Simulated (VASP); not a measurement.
A run of VASP 6.6.1 is set up as follows.

INCAR

```
SYSTEM = Al5CrN6
  PREC = Accurate
  ENCUT = 700
  EDIFF = 1E-6
  ISMEAR = 0
  SIGMA = 0.1
  LREAL = .FALSE.
  LASPH = .TRUE.
  NELM = 200
  ALGO = Normal
  ISIF = 2
  LWAVE = .FALSE.
  LCHARG = .TRUE.
  ISPIN = 2
  MAGMOM = 0 0 0 0 0 3 0 0 0 0 0 0
  LORBIT = 11
  LMAXMIX = 4
  GGA = PE
  LELF = .TRUE.
  LVHAR = .TRUE.
  NBANDS = 46
  GGA_COMPAT = .FALSE.
```

File KPOINTS:

```
regular mesh
0
G
  6 6 2
  0 0 0
```

POSCAR

```
Al5CrN6
1.0
    2.8958227587      0.0000000000      0.0000000000
    0.0000000000      2.8958227587      0.0000000000
    0.0000000000      0.0000000000     12.2617691768
Al Cr N
5 1 6
Direct
    0.0000000000      0.0000000000      0.8319503367
    0.0000000000      0.0000000000      0.1680496633
    0.5000000000      0.5000000000      0.3348872697
    0.0000000000      0.0000000000      0.5000000000
    0.5000000000      0.5000000000      0.6651127303
    0.5000000000      0.5000000000      0.0000000000
    0.0000000000      0.0000000000      0.0000000000
    0.5000000000      0.5000000000      0.1698910021
    0.0000000000      0.0000000000      0.3346300642
    0.5000000000      0.5000000000      0.5000000000
    0.0000000000      0.0000000000      0.6653699358
    0.5000000000      0.5000000000      0.8301089979
```

Potentials or basis: VASP PAW PBE potentials, release 64 (Al, Cr_sv, N).

Run with:

```bash
$ cat potpaw_PBE.64/Al/POTCAR potpaw_PBE.64/Cr_sv/POTCAR potpaw_PBE.64/N/POTCAR > POTCAR
$ mpirun -np 1 vasp_std > vasp.out
```

(1) What does it give for the site moments?

(2) Estimate the pressure.

Results:

(1) Al +0.01, -0.00, +0.00 (each value once); Cr +2.50; N +0.03, +0.01, +0.00 (each value once) μB.

(2) -0.5 GPa.

Caveat: the k points lie up to 0.36 Å⁻¹ apart; a cell with one magnetic atom can't hold antiferromagnetic order, which such compounds often take.

The PBE single point behind this (12 atoms in its input) needed 7.9 min of wall time on one MPI rank of Intel Xeon Platinum 8259CL (Skylake/Cascade Lake). The host was shared with other jobs, which can slow a run.
